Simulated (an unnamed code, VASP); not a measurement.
Two plane-wave programs on Ga2Cl3

File INCAR:

```
PREC     = Accurate       # precision mode
ENCUT    = 600            # plane-wave cutoff, eV
EDIFF    = 1E-7           # SCF threshold, eV
ISMEAR   = 0              # smearing method
SIGMA    = 0.1            # smearing width, eV
LREAL    = F              # projectors in reciprocal space
LASPH    = T              # aspherical terms in the spheres
NELM     = 80             # most SCF steps
ALGO     = Normal         # electronic algorithm
ISIF     = 3              # what is computed and relaxed
LWAVE    = F              # write WAVECAR
LCHARG   = F              # write CHGCAR
GGA      = PE             # functional
IBRION   = 2              # ionic algorithm
NSW      = 90             # ionic steps
EDIFFG   = -0.04          # ionic threshold
```

File KPOINTS:

```
regular mesh
0
Gamma
  6 6 4
```

File POSCAR:

```
Ga2Cl3
1.0
    4.3425317317      0.0000000000      0.0000000000
   -2.1712658658      3.7607427963      0.0000000000
    0.0000000000      0.0000000000      6.7562739886
Ga Cl
2 3
Direct
    0.3333333333      0.6666666667      0.2450000000
    0.6666666667      0.3333333333      0.7550000000
    0.0000000000      0.0000000000      0.0000000000
    0.3333333333      0.6666666667      0.6450000000
    0.6666666667      0.3333333333      0.3550000000
```

Input for the unnamed code:

```yaml
crystal:
  lattice:
    - [4.3425317317, 0.0, 0.0]
    - [-2.1712658658, 3.7607427963, 0.0]
    - [0.0, 0.0, 6.7562739886]
  atoms:
    - { symbol: Ga, position: [0.3333333333, 0.6666666667, 0.245] }
    - { symbol: Ga, position: [0.6666666667, 0.3333333333, 0.755] }
    - { symbol: Cl, position: [0.0, 0.0, 0.0] }
    - { symbol: Cl, position: [0.3333333333, 0.6666666667, 0.645] }
    - { symbol: Cl, position: [0.6666666667, 0.3333333333, 0.355] }
basis:
  ecutwfc: 420
kpoints:
  mp_grid: { grid: [6, 6, 4] }
hamiltonian:
  xc: pbe
scf:
  occupations: { method: gaussian, width: 0.1 }
  lower_state_search: "off"
output:
  forces: true
  stress: true
  eigenvalues: true
relax:
  adjacent_minimum: "off"
  f_tol: 0.04
  max_steps: 70
  cell: { stress_tol: 0.4 }
```

Alike in both runs: task relaxation of cell and atoms; functional PBE; k mesh 6 × 6 × 4; occupations gaussian, width 0.1 eV; no spin polarisation.

```csv
,VASP,unnamed code
version,VASP 6.6.1,unnamed code
potentials or method,"VASP PAW PBE potentials, release 64 (Ga_d, Cl), cutoff 600 eV","scalar-relativistic, plane waves, PAW"
valence electrons in the cell,47,47
```

|  | VASP | unnamed code | unnamed code less VASP |
| --- | --- | --- | --- |
| gap on the k mesh at the Fermi level, each at its own relaxed structure (eV) | none | none | - |
| relaxed volume (Å³/atom) | 28.69 | 27.30 | -1.390 |
| relaxed length of the cell vector where the two differ most in proportion (Å) | 9.624 | 9.184 | -0.4401 |

A gap of «none» marks a metal or a gap that the smearing closes.

Noted on VASP's run: the volume moved by over 15 %.

Cost of the runs:

|  | unnamed code | VASP |
| --- | --- | --- |
| wall time | 90 s | not given |
| run on | 1 thread | 1 core |
| processor | Arm Neoverse V1 | Intel Xeon 8259CL |
| launch command | `dft run input.yaml --threads 1 --pin off --max-ram 2560MiB --backend cpu --events-out ev --progress --plain --runs-dir out` | `mpirun -np 1 vasp_std > vasp.out` |

Each time is that of a single run on a shared host, so it is rough. The unnamed code's time covers its whole relaxation, of 13 steps. The unnamed code was a development build.
